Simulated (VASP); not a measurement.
Here is a VASP 6.6.1 calculation.

The input INCAR:

```
PREC = Accurate
ENCUT = 520
EDIFF = 1E-6
ISMEAR = 0
SIGMA = 0.1
LREAL = False
LASPH = True
NELM = 80
ALGO = Normal
ISIF = 2
LWAVE = False
LCHARG = False
GGA = PE
NBANDS = 22
```

Contents of KPOINTS:

```
regular mesh
0
Gamma
  6 6 4
```

POSCAR

```
ZrZnN
1.0
    3.5599430192      0.0000000030      0.0000000000
   -1.7799715122      3.0830010891      0.0000000000
    0.0000000000      0.0000000000      5.9701118497
Zr Zn N
1 1 1
Direct
    0.3333333333      0.6666666667      0.5000000000
    0.3333333333      0.6666666667      0.0000000000
    0.0000000000      0.0000000000      0.5000000000
```

Potentials or basis: VASP PAW PBE potentials, release 64 (Zr_sv, Zn, N).

Launch:

```sh
$ cat potpaw_PBE.64/Zr_sv/POTCAR potpaw_PBE.64/Zn/POTCAR potpaw_PBE.64/N/POTCAR > POTCAR
$ mpirun -np 1 vasp_std > vasp.out
```

Question: What does it give for the band gap on the k mesh?

Answer: Zero (an odd number of electrons rules out a gap without spin polarisation).

Question: What does it give for the pressure?

Answer: 0.2 GPa.

Stress tensor (GPa, compression positive):
```
0.26 0.00 0.00
0.00 0.26 0.00
0.00 0.00 0.15
```

Run time: the PBE single point behind this (3 atoms in its input) took 65 s of wall time on one MPI rank of AMD EPYC 7R13. The host was shared, so the time is rough.
